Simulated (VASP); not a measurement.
Here is a VASP 6.6.1 calculation.

Contents of POSCAR:

```
TiO2
1.0
    0.0000000000      2.3968272579      2.3968272579
    2.2813001841      0.0000000000      2.3968272579
    2.2813001841      2.3968272579      0.0000000000
Ti O
1 2
Direct
    0.0000000000      0.0000000000      0.0000000000
    0.2500000000      0.2500000000      0.2500000000
    0.7500000000      0.7500000000      0.7500000000
```

INCAR.step1

```
SYSTEM = TiO2
ALGO     = Normal         ! electronic algorithm
EDIFF    = 1E-5           ! SCF threshold, eV
ENCUT    = 1480           ! plane-wave cutoff, eV
GGA      = PE             ! functional
GGA_COMPAT= .False.      
ISMEAR   = 0              ! smearing method
LASPH    = .True.         ! aspherical terms in the spheres
LCHARG   = .False.        ! write CHGCAR
LREAL    = .False.        ! projectors in reciprocal space
LWAVE    = .True.         ! write WAVECAR
NBANDS   = 19             ! bands
NELM     = 120            ! most SCF steps
PREC     = Accurate       ! precision mode
SIGMA    = 0.01           ! smearing width, eV
```

INCAR.step2

```
SYSTEM = TiO2
ALGO     = Normal         ! electronic algorithm
EDIFF    = 1E-6           ! SCF threshold, eV
ENCUT    = 1480           ! plane-wave cutoff, eV
GGA_COMPAT= .False.      
ISIF     = 2              ! what is computed and relaxed
ISMEAR   = 0              ! smearing method
ISTART   = 1            
LASPH    = .True.         ! aspherical terms in the spheres
LCHARG   = .False.        ! write CHGCAR
LMIXTAU  = .True.       
LREAL    = .False.        ! projectors in reciprocal space
LWAVE    = .False.        ! write WAVECAR
METAGGA  = R2SCAN         ! meta-GGA
NBANDS   = 19             ! bands
NELM     = 120            ! most SCF steps
PREC     = Accurate       ! precision mode
SIGMA    = 0.01           ! smearing width, eV
```

Contents of KPOINTS:

```
k-points
0
Gamma
  10 10 10
  0 0 0
```

Potentials or basis: VASP PAW PBE potentials, release 64 (Ti_sv, O_h).

Launch:

```sh
$ cat potpaw_PBE.64/Ti_sv/POTCAR potpaw_PBE.64/O_h/POTCAR > POTCAR
$ cp INCAR.step1 INCAR
$ mpirun -np 1 vasp_std > vasp.out
$ cp INCAR.step2 INCAR
$ mpirun -np 1 vasp_std > vasp.out
```

Task: Estimate the band gap on the k mesh.

Result: 1.02 eV (least direct gap 1.83 eV).

Task: Predict the pressure.

Result: 17.1 GPa.

Stress tensor (GPa, compression positive):
```
37.72  0.00  0.00
 0.00  6.73  0.00
 0.00  0.00  6.73
```

Caveat: the cell differs from its parent crystal (uniaxial x strain -4.8%); the stress differs along the axes, from 7 to 38 GPa; the structure was generated, so it needn't be the stable form of TiO2; the PAW data sets were made with another functional, which shifts forces and pressure a little. A k mesh can miss the band edges.

Time and hardware: the r2SCAN single point behind this (3 atoms in its input) took 14 min (wall time) on one MPI rank of Intel Xeon Platinum 8259CL (Skylake/Cascade Lake). The host was shared with other jobs, which can slow a run.
